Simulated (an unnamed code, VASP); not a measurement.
## Two plane-wave programs on CdI2

```
Cd I
1.0
     4.22577    0.00000    0.00000
    -2.11289    3.67802    0.00000
     0.00000    0.00000    6.89503
Cd I
1 2
Direct
  0.00000 0.00000 0.00000
  0.33333 0.66667 0.24997
  0.66667 0.33333 0.75003
```

Change from the starting cell: uniaxial_x strain -0.5%.

Alike in both runs: task single point; functional r2SCAN; k mesh 12 × 12 × 4; no spin polarisation.

|  | VASP | unnamed code |
| --- | --- | --- |
| version | VASP 6.6.1 | unnamed code |
| potentials or method | VASP PAW PBE potentials, release 64 (Cd, I) | plane waves, PAW |
| plane-wave cutoff (eV) | 550 | 500 |
| occupations | gaussian, width 0.01 eV | fixed |
| valence electrons in the cell | 26 | 54 |

|  | VASP | unnamed code | unnamed code less VASP |
| --- | --- | --- | --- |
| gap on the k mesh at the Fermi level (eV) | 2.77 | 2.78 | +0.013 |
| pressure (GPa) | 1.1 | 1.0 | -0.11 |
| traceless stress, the component that is largest in VASP (GPa) | 0.12 | 0.12 | -0.006 |
| rms of the force components (eV/Å) | 0.009 | 0.002 | -0.0071 |

VASP's potentials were made for PBE, not for r2SCAN. Atom by atom the forces differ by 0.011 eV/Å (rms over components). VASP's potentials hold 26 valence electrons a cell and the unnamed code's 54, so a difference there can come from the potentials and not from the codes.

Neither program's run includes spin-orbit coupling.

Cost of the runs:

|  | VASP | unnamed code |
| --- | --- | --- |
| wall time | not given | 31 s |
| run on | 1 core | 2 threads |
| processor | Intel Xeon Platinum 8488C (Sapphire Rapids) | Intel Xeon Platinum 8259CL (Skylake/Cascade Lake) |
| launch command | `mpirun -np 1 vasp_std > vasp.out` | `dft run input.yaml --threads 2 --pin off --max-ram 2211MiB --backend cpu --events-out ev --progress --plain --runs-dir out` |

Each run was timed once on a host shared with other jobs, which can slow it. A time includes anything else that the run computed. The unnamed code was a development build. These times show the scale of the cost.
